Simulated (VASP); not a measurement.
ErBe: relaxation of cell and atoms with PBE

ErBe:

```
Er Be
1.0
     0.00000    2.57680    2.57680
     2.57680    0.00000    2.57680
     2.57680    2.57680    0.00000
Er Be
1 1
Direct
  0.50000 0.50000 0.50000
  0.00000 0.00000 0.00000
```

The cell was generated, and may not be a known phase.

```json
{
 "Program": "VASP 6.6.1",
 "Task": "relaxation of cell and atoms",
 "Functional": "PBE",
 "Potentials or basis": "VASP PAW PBE potentials, release 64 (Er, Be)",
 "Cutoff": "600 eV",
 "k mesh": "7 × 7 × 7",
 "Occupations": "gaussian, width 0.2 eV",
 "Spin": "no spin polarisation",
 "Dipole correction": "no",
 "Further INCAR settings": "ALGO = Normal; EDIFF = 1e-07; IBRION = 2; EDIFFG = -0.08; NSW = 36; ISIF = 3"
}
```

The relaxed volume is 24.00 Å³/atom and the relaxed cell is a = 4.079 Å, b = 4.079 Å, c = 4.079 Å, α = 60.00°, β = 60.00°, γ = 60.00°. The space group after relaxing (to 0.1 Å) is Fm-3m (No. 225). The energy gained by relaxing is 370.0 meV/atom. The ionic steps are 3 and the pressure after relaxing is 0.1 GPa. The band gap on the k mesh is zero (bands 12 and 13 overlap by 0.01 eV).

The path:
```tsv
step	energy change (eV)	largest force (eV/Å)	pressure (GPa)	volume (Å³)
1	0.0000	0.0000	21.34	34.22
2	-0.7370	0.0000	0.92	46.79
3	-0.7400	0.0000	0.13	48.00
```

Final structure:
```xyz
2
Lattice="0.0000 2.8845 2.8845 2.8845 0.0000 2.8845 2.8845 2.8845 0.0000" Properties=species:S:1:pos:R:3 pbc="T T T"
Er    2.8845    2.8845    2.8845
Be    0.0000    0.0000    0.0000
```

Levels at points of the mesh, in eV from the Fermi level:
```
           k point  band 9  band 10  band 11  band 12  band 13  band 14  band 15  band 16
(0.00, 0.00, 0.00)   -0.20    -0.11    -0.11    -0.11     2.74     2.74     2.74     3.99
```

Wall time 6.8 min on 1 thread of Intel(R) Xeon(R) Processor (Emerald Rapids) (shared host), peak memory 0.19 GiB.

Caveat: the volume moved by over 15 % at a fixed basis, so the end points are rough; spin-orbit coupling is left out, which moves the levels of the heavy elements; semilocal functionals describe open f shells poorly, which spoils levels, moments and volumes. Spin polarisation is off, so any magnetic state and its effect on volume and gap are missing.
